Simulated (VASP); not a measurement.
# ZrB (Fm-3m) in VASP: settings compared

ZrB is run at these levels: r2SCAN, r2SCAN+rVV10; tasks: single point.

All numbers are computed with VASP 6.6.1; they aren't measurements. Logs are shortened: lines on timing, memory, paths and dates and some standing lists are left out, and cuts for length are marked.

## Step 1: The cell of the first run

It takes space group Fm-3m (No. 225, cubic). Conventional cell: a = 4.912 Å, b = 4.912 Å, c = 4.912 Å, α = 90.00°, β = 90.00°, γ = 90.00°. Within 3.2 Å of Zr (site symmetry m-3m) lie 6 B at 2.46 Å. B (site symmetry m-3m) has 6 Zr at 2.46 Å within 3.2 Å.

## Step 2: Single point, r2SCAN (14.81 Å³/atom)

POSCAR reads:

```
ZrB
1.0
    0.0000000000      2.4557601790      2.4557601790
    2.4557601790      0.0000000000      2.4557601790
    2.4557601790      2.4557601790      0.0000000000
Zr B
1 1
Direct
    0.5000000000      0.5000000000      0.5000000000
    0.0000000000      0.0000000000      0.0000000000
```

INCAR.step1 reads:

```
  ALGO = Normal
  EDIFF = 1E-5
  ENCUT = 550
  GGA = PE
  GGA_COMPAT = False
  ISMEAR = 0
  LASPH = True
  LCHARG = False
  LREAL = False
  LWAVE = True
  NBANDS = 14
  NELM = 120
  PREC = Accurate
  SIGMA = 0.05
```

INCAR.step2 reads:

```
  ALGO = Normal
  EDIFF = 1E-6
  ENCUT = 550
  GGA_COMPAT = False
  ISIF = 2
  ISMEAR = 0
  ISTART = 1
  LASPH = True
  LCHARG = True
  LELF = True
  LMIXTAU = True
  LREAL = False
  LVHAR = True
  LWAVE = False
  METAGGA = R2SCAN
  NBANDS = 14
  NELM = 120
  PREC = Accurate
  SIGMA = 0.05
```

KPOINTS reads:

```
k-points
0
Gamma
  8 8 8
```

Potentials or basis: VASP PAW PBE potentials, release 64 (Zr_sv, B).

Command:

```sh
> cat potpaw_PBE.64/Zr_sv/POTCAR potpaw_PBE.64/B/POTCAR > POTCAR
> cp INCAR.step1 INCAR
> mpirun -np 1 vasp_std > vasp.out
> cp INCAR.step2 INCAR
> mpirun -np 1 vasp_std > vasp.out
```

OUTCAR:

```text
EDIFF = 1E-6
   ENCUT = 550
   ISIF = 2
   ISMEAR = 0
   ISTART = 1
   LASPH = True
   LREAL = False
   METAGGA = R2SCAN
   NELM = 120
   PREC = Accurate

 ion  position               nearest neighbor table
   1  0.500  0.500  0.500-   2 2.46   2 2.46   2 2.46   2 2.46   2 2.46   2 2.46
   2  0.000  0.000  0.000-   1 2.46   1 2.46   1 2.46   1 2.46   1 2.46   1 2.46

  LATTYP: Found a face centered cubic cell.
 ALAT       =     4.9115203580

  Lattice vectors:

 A1 = (   0.0000000000,   2.4557601790,   2.4557601790)
 A2 = (   2.4557601790,   0.0000000000,   2.4557601790)
 A3 = (   2.4557601790,   2.4557601790,   0.0000000000)

Analysis of symmetry for initial positions (statically):
=====================================================================
 Subroutine PRICEL returns:
 Original cell was already a primitive cell.

 Routine SETGRP: Setting up the symmetry group for a
 face centered cubic supercell.

 Subroutine GETGRP returns: Found 48 space group operations
 (whereof 48 operations were pure point group operations)
 out of a pool of 48 trial point group operations.

The static configuration has the point symmetry O_h .

Analysis of symmetry for dynamics (positions and initial velocities):
=====================================================================
 Subroutine PRICEL returns:
 Original cell was already a primitive cell.

 Routine SETGRP: Setting up the symmetry group for a
 face centered cubic supercell.

 Subroutine GETGRP returns: Found 48 space group operations
 (whereof 48 operations were pure point group operations)
 out of a pool of 48 trial point group operations.

The dynamic configuration has the point symmetry O_h .

 Subroutine INISYM returns: Found 48 space group operations
 (whereof 48 operations are pure point group operations),
 and found     1 'primitive' translations

----------------------------------------------------------------------------------------

                                     Primitive cell

  volume of cell :      29.6202

  direct lattice vectors                    reciprocal lattice vectors
     0.000000000  2.455760179  2.455760179    -0.203602943  0.203602943  0.203602943
     2.455760179  0.000000000  2.455760179     0.203602943 -0.203602943  0.203602943
     2.455760179  2.455760179  0.000000000     0.203602943  0.203602943 -0.203602943

  length of vectors
     3.472969351  3.472969351  3.472969351     0.352650642  0.352650642  0.352650642

  position of ions in fractional coordinates (direct lattice)
     0.500000000  0.500000000  0.500000000
     0.000000000  0.000000000  0.000000000
[... 89 lines left out ...]
   NUPDOWN=      -1.0000    fix difference up-down
   EMIN   =  10.00;   EMAX   =-10.00  energy-range for DOS
   EFERMI =   0.00;   METHOD = LEGACY
   ISMEAR =     0;   SIGMA  =   0.05  broadening in eV -4-tet -1-fermi 0-gaus
   EFERMI_NEDOS =   21; number of points for ismear=-14 and -15
   IALGO  =     38    algorithm
   IMIX   =      4    mixing-type and parameters
     AMIX     =   0.40;   BMIX     =  1.00
     AMIX_MAG =   1.60;   BMIX_MAG =  1.00
  volume/ion in A,a.u.               =      14.81        99.94
  Fermi-wavevector in a.u.,A,eV,Ry     =   1.304896  2.465896 23.167376  1.702754
  Thomas-Fermi vector in A             =   2.435801
   LORBIT       =      0    0 simple, 1 ext, 2 COOP (PROOUT), +10 PAW based schemes
   METAGGA = R2SCAN    functional components
   LHFCALC =     F    Hartree Fock is set to
   AEXX    =    0.0000 exact exchange contribution
   IVDW    =     0    specifies the selected vdW correction
   LEPSILON=     F    determine dielectric tensor
   LRPA    =     F    only Hartree local field effects (RPA)
 non-spin polarized calculation
 Gauss-broadening in eV      SIGMA  =   0.05
  energy-cutoff  :      550.00
  volume of cell :       29.62
 maximum number of plane-waves:       893
   NGX = 13   NGY = 13   NGZ = 13

 number of electron      15.0000000 magnetization

 Free energy of the ion-electron system (eV)
  ---------------------------------------------------
  ext. energy  EPLUGINS =         0.00000000
  ---------------------------------------------------
  free energy    TOTEN  =       -30.97636345 eV

  energy without entropy =      -30.97532840  energy(sigma->0) =      -30.97584592

 E-fermi :   7.4268     XC(G=0): -12.2784

 val. band max:        7.3582671100   @ k =   0.5000   0.2500   0.0000
 cond. band min:       7.4671101784   @ k =   0.3750   0.2500   0.1250
 fundamental gap:      0.1088430684
 Fermi energy:         7.4267885061

 k-point     1 :       0.0000    0.0000    0.0000
  band No.  band energies     occupation
      1     -41.7482      2.00000
      2     -18.8711      2.00000
      3     -18.8711      2.00000
      4     -18.8711      2.00000
      5      -1.1956      2.00000
      6       9.4079      0.00000
      7       9.4079      0.00000
      8       9.4079      0.00000
      9      10.6896      0.00000
     10      10.6896      0.00000
     11      11.0021      0.00000
     12      11.0021      0.00000
     13      11.0021      0.00000
     14      18.5835      0.00000
[... 377 lines left out ...]
      1     -41.6763      2.00000
      2     -19.3510      2.00000
      3     -19.0764      2.00000
      4     -18.9769      2.00000
      5       2.1038      2.00000
      6       4.4557      2.00000
      7       6.3223      2.00000
      8       6.6959      2.00000
      9      12.0061      0.00000
     10      12.1387      0.00000
     11      13.5236      0.00000
     12      16.8390      0.00000
     13      16.9948      0.00000
     14      18.5258      0.00000

 [... further k-points ...]

------------------------ aborting loop because EDIFF is reached ----------------------------------------

  FORCE on cell =-STRESS in cart. coord.  units (eV):
  Direction    XX          YY          ZZ          XY          YZ          ZX
  --------------------------------------------------------------------------------------
  -------------------------------------------------------------------------------------
  Total        0.0107410      0.0107410      0.0107410     -0.0000000      0.0000000     -0.0000000
  in kB        0.5809891      0.5809891      0.5809891     -0.0000000      0.0000000     -0.0000000
  external PRESSURE =       0.5809891 kB  Pullay stress =       0.0000000 kB

 VOLUME and BASIS-vectors are now :
 -----------------------------------------------------------------------------
  energy-cutoff  :      550.00
  volume of cell :       29.62
      direct lattice vectors                 reciprocal lattice vectors
     0.000000000  2.455760179  2.455760179    -0.203602943  0.203602943  0.203602943
     2.455760179  0.000000000  2.455760179     0.203602943 -0.203602943  0.203602943
     2.455760179  2.455760179  0.000000000     0.203602943  0.203602943 -0.203602943

 POSITION                                       TOTAL-FORCE (eV/Angst)
 -----------------------------------------------------------------------------------
      2.45576      2.45576      2.45576         0.000000      0.000000      0.000000
      0.00000      0.00000      0.00000        -0.000000     -0.000000     -0.000000
 -----------------------------------------------------------------------------------
    total drift:                                0.000000      0.000000      0.000000

  FREE ENERGIE OF THE ION-ELECTRON SYSTEM (eV)
  ---------------------------------------------------
  free  energy   TOTEN  =       -30.9763634472 eV

  energy  without entropy=      -30.9753283953  energy(sigma->0) =      -30.97584592
```

OSZICAR.step1:

```text
N       E                     dE             d eps       ncg     rms          rms(c)
DAV:   1     0.980436960153E+02    0.98044E+02   -0.80207E+03   812   0.106E+03
DAV:   2    -0.121700557451E+02   -0.11021E+03   -0.10522E+03   980   0.286E+02
DAV:   3    -0.176153018762E+02   -0.54452E+01   -0.54064E+01  1320   0.536E+01
DAV:   4    -0.178905502100E+02   -0.27525E+00   -0.27514E+00  1018   0.693E+00
DAV:   5    -0.178934323447E+02   -0.28821E-02   -0.28821E-02  1110   0.793E-01    0.167E+01
DAV:   6    -0.160006866758E+02    0.18927E+01   -0.28171E+00   944   0.145E+01    0.564E+00
DAV:   7    -0.159981968720E+02    0.24898E-02   -0.28497E-01  1108   0.359E+00    0.261E+00
DAV:   8    -0.159999249455E+02   -0.17281E-02   -0.36027E-02  1030   0.156E+00    0.281E-01
DAV:   9    -0.159991338305E+02    0.79112E-03   -0.39842E-03   976   0.395E-01    0.155E-01
DAV:  10    -0.159992318044E+02   -0.97974E-04   -0.51607E-04   920   0.252E-01    0.412E-02
DAV:  11    -0.159992207563E+02    0.11048E-04   -0.37223E-05  1034   0.468E-02    0.443E-03
DAV:  12    -0.159992192498E+02    0.15065E-05   -0.16682E-06   480   0.137E-02
   1 F= -.15999219E+02 E0= -.15998607E+02  d E =-.122352E-02
```

Run time: 38 s. Hardware: 1 thread of Intel Xeon 8481C, shared host; peak memory 0.16 GiB.

What came out:

```
Free energy            : -30.9764 eV
Pressure               : 0.1 GPa
Band gap on the k mesh : zero (an odd number of electrons rules out a gap without spin polarisation)
```

Caveat: the PAW data sets were made with another functional, which shifts forces and pressure a little; an odd number of electrons without spin polarisation forces a metal; a magnetic or distorted state may lie lower.

## Step 3: Single point, r2SCAN+rVV10 (14.73 Å³/atom)

This run uses another cell than the first one, of 14.73 Å³/atom.

POSCAR reads:

```
ZrB
1.0
    0.0000000000      2.4512824444      2.4512824444
    2.4512824444      0.0000000000      2.4512824444
    2.4512824444      2.4512824444      0.0000000000
Zr B
1 1
Direct
    0.5000000000      0.5000000000      0.5000000000
    0.0000000000      0.0000000000      0.0000000000
```

INCAR.step1 reads:

```
PREC     = Accurate       # precision mode
ENCUT    = 550            # plane-wave cutoff, eV
ISMEAR   = 0              # smearing method
SIGMA    = 0.05           # smearing width, eV
LREAL    = False          # projectors in reciprocal space
LASPH    = True           # aspherical terms in the spheres
NELM     = 120            # most SCF steps
NBANDS   = 14             # bands
GGA      = PE             # functional
ALGO     = Normal         # electronic algorithm
EDIFF    = 1E-5           # SCF threshold, eV
LWAVE    = True           # write WAVECAR
LCHARG   = False          # write CHGCAR
GGA_COMPAT= False
```

INCAR.step2 reads:

```
PREC     = Accurate       # precision mode
ENCUT    = 550            # plane-wave cutoff, eV
EDIFF    = 1E-6           # SCF threshold, eV
ISMEAR   = 0              # smearing method
SIGMA    = 0.05           # smearing width, eV
LREAL    = False          # projectors in reciprocal space
LASPH    = True           # aspherical terms in the spheres
NELM     = 120            # most SCF steps
ALGO     = Normal         # electronic algorithm
ISIF     = 2              # what is computed and relaxed
LWAVE    = False          # write WAVECAR
LCHARG   = False          # write CHGCAR
METAGGA  = R2SCAN         # meta-GGA
LMIXTAU  = True         
LUSE_VDW = True         
IVDW_NL  = 2            
BPARAM   = 11.95        
CPARAM   = 0.0093       
NBANDS   = 14             # bands
ISTART   = 1            
GGA_COMPAT= False
```

KPOINTS reads:

```
Automatic mesh
0
Gamma
  8 8 8
```

Potentials or basis: VASP PAW PBE potentials, release 64 (Zr_sv, B).

Command:

```sh
> cat potpaw_PBE.64/Zr_sv/POTCAR potpaw_PBE.64/B/POTCAR > POTCAR
> cp INCAR.step1 INCAR
> mpirun -np 1 vasp_std > vasp.out
> cp INCAR.step2 INCAR
> mpirun -np 1 vasp_std > vasp.out
```

Run time: 1.9 min. Hardware: 1 thread of Intel Xeon 8481C, shared host; peak memory 0.27 GiB.

Results (log left out):

```
Free energy            : -30.7551 eV
Pressure               : 0.2 GPa
Band gap on the k mesh : zero (an odd number of electrons rules out a gap without spin polarisation)
```

Levels at points of the mesh, in eV from the Fermi level:
```
           k point  band 4  band 5  band 6  band 7  band 8  band 9  band 10  band 11  band 12  band 13
(0.00, 0.00, 0.00)  -26.25   -8.64    1.98    1.98    1.98    3.29     3.29     3.59     3.59     3.59
(0.50, 0.00, 0.00)  -26.31   -4.66   -4.01   -1.24   -1.24    5.18     5.18     6.54     7.80    11.93
(0.50, 0.50, 0.00)  -26.45   -6.63   -0.96   -0.73    2.11    2.11     4.74     6.13     6.13     9.08
```

Caveat: the PAW data sets were made with another functional, which shifts forces and pressure a little; an odd number of electrons without spin polarisation forces a metal; a magnetic or distorted state may lie lower.

The gap in the log of VASP goes by the Fermi energy; the results here count the filled bands.